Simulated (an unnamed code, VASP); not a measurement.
La3O2: VASP beside the unnamed code

The input INCAR:

```
SYSTEM = La3O2
  PREC = Accurate
  ENCUT = 600
  EDIFF = 1E-6
  ISMEAR = 0
  SIGMA = 0.1
  LREAL = .False.
  LASPH = .True.
  NELM = 100
  ALGO = Normal
  ISIF = 3
  LWAVE = .False.
  LCHARG = .False.
  GGA = PE
  IBRION = 2
  NSW = 90
  EDIFFG = -0.04
```

KPOINTS

```
regular mesh
0
Gamma
  4 4 4
  0 0 0
```

File POSCAR:

```
La3O2
1.0
   -2.7081978700      2.7081978700      3.6447622500
    2.7081978700     -2.7081978700      3.6447622500
    2.7081978700      2.7081978700     -3.6447622500
La O
3 2
Direct
    0.5000000000      0.0000000000      0.5000000000
    0.0000000000      0.5000000000      0.5000000000
    0.5000000000      0.5000000000      0.0000000000
    0.7500000000      0.2500000000      0.5000000000
    0.2500000000      0.7500000000      0.5000000000
```

Input for the unnamed code:

```yaml
crystal:
  lattice:
    - [-2.70819787, 2.70819787, 3.64476225]
    - [2.70819787, -2.70819787, 3.64476225]
    - [2.70819787, 2.70819787, -3.64476225]
  atoms:
    - { symbol: La, position: [0.5, 0.0, 0.5] }
    - { symbol: La, position: [0.0, 0.5, 0.5] }
    - { symbol: La, position: [0.5, 0.5, 0.0] }
    - { symbol: O, position: [0.75, 0.25, 0.5] }
    - { symbol: O, position: [0.25, 0.75, 0.5] }
basis:
  ecutwfc: 420
kpoints:
  mp_grid: { grid: [4, 4, 4] }
hamiltonian:
  xc: pbe
scf:
  occupations: { method: gaussian, width: 0.1 }
  lower_state_search: "off"
output:
  forces: true
  stress: true
  eigenvalues: true
relax:
  adjacent_minimum: "off"
  f_tol: 0.04
  max_steps: 70
  cell: { stress_tol: 0.4 }
```

Alike in both runs: task relaxation of cell and atoms; functional PBE; k mesh 4 × 4 × 4; occupations gaussian, width 0.1 eV; no spin polarisation.

|  | VASP | unnamed code |
| --- | --- | --- |
| version | VASP 6.6.1 | unnamed code |
| potentials or method | VASP PAW PBE potentials, release 64 (La, O), cutoff 600 eV | scalar-relativistic, plane waves, PAW |
| valence electrons in the cell | 45 | 45 |

|  | VASP | unnamed code | unnamed code less VASP |
| --- | --- | --- | --- |
| gap on the k mesh at the Fermi level, each at its own relaxed structure (eV) | none | none | - |
| relaxed volume (Å³/atom) | 39.58 | 41.89 | +2.309 |
| relaxed cell length with the largest relative difference (Å) | 6.460 | 6.565 | +0.1050 |

A gap of «none» marks a metal or a gap that the smearing closes. One of these differences is far larger than is usual between the two programs; its cause wasn't traced.

The k mesh is coarse, so the values compare programs but aren't converged. Spin-orbit coupling is off throughout. Noted on VASP's run: the volume moved by over 15 %.

Time and hardware:

|  | VASP | unnamed code |
| --- | --- | --- |
| wall time | not given | 144 s |
| run on | 1 core | 1 thread |
| processor | Intel Xeon Platinum 8259CL (Skylake/Cascade Lake) | Intel Xeon at 2.5 GHz (Skylake/Cascade Lake) |
| launch command | `mpirun -np 1 vasp_std > vasp.out` | `dft run input.yaml --threads 1 --pin off --max-ram 2560MiB --backend cpu --events-out ev --progress --plain --runs-dir out` |

Each time is that of a single run on a host shared with other jobs, which can slow it. The unnamed code's time covers its whole relaxation, of 15 steps. The unnamed code was a development build. These times show the scale of the cost.
